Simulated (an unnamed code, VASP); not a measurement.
**CsY6: VASP beside the unnamed code**

```xyz
7
Lattice="8.0064 0.0000 0.0000 0.0000 8.0064 0.0000 0.0000 0.0000 8.0064" Properties=species:S:1:pos:R:3 pbc="T T T"
Cs    0.0000    0.0000    0.0000
Y     1.6789    4.0032    4.0032
Y     4.0032    1.6789    4.0032
Y     6.3275    4.0032    4.0032
Y     4.0032    6.3275    4.0032
Y     4.0032    4.0032    1.6789
Y     4.0032    4.0032    6.3275
```

Change from the starting cell: species swapped into the YbB6 type (Pm-3m, No. 221).

Alike in both runs: functional PBE; k mesh 6 × 6 × 6; occupations gaussian, width 0.1 eV; no spin polarisation.

The unnamed code relaxed the structure, and its values are those at the end. VASP's run is a single point on that final structure, the one shown.

|  | VASP | unnamed code |
| --- | --- | --- |
| version | VASP 6.6.1 | unnamed code |
| potentials or method | VASP PAW PBE potentials, release 64 (Cs_sv, Y_sv) | scalar-relativistic, plane waves, PAW |
| plane-wave cutoff (eV) | 520 | 420 |
| valence electrons in the cell | 75 | 75 |

```tsv
	VASP	unnamed code	unnamed code less VASP
gap on the k mesh at the Fermi level (eV)	none	none	-
pressure (GPa)	0.0	0.0	+0.02
rms of the force components (eV/Å)	0.003	0.003	+0.0005
```

A gap of «none» marks a metal or a gap that the smearing closes. The functional is the same, so the differences come from potentials, cutoffs and numerics.

Neither program's run includes spin-orbit coupling.

How long it took:

- unnamed code: 107 s of wall time on 1 thread of an Arm Neoverse V1, started by `dft run input.yaml --threads 1 --pin off --max-ram 2048MiB --backend cpu --events-out ev --progress --plain --runs-dir out`.

Each run was timed once on a host shared with other jobs, which can slow it. The unnamed code's time covers its whole relaxation, of 3 steps. The unnamed code was a development build. These times show the scale of the cost.
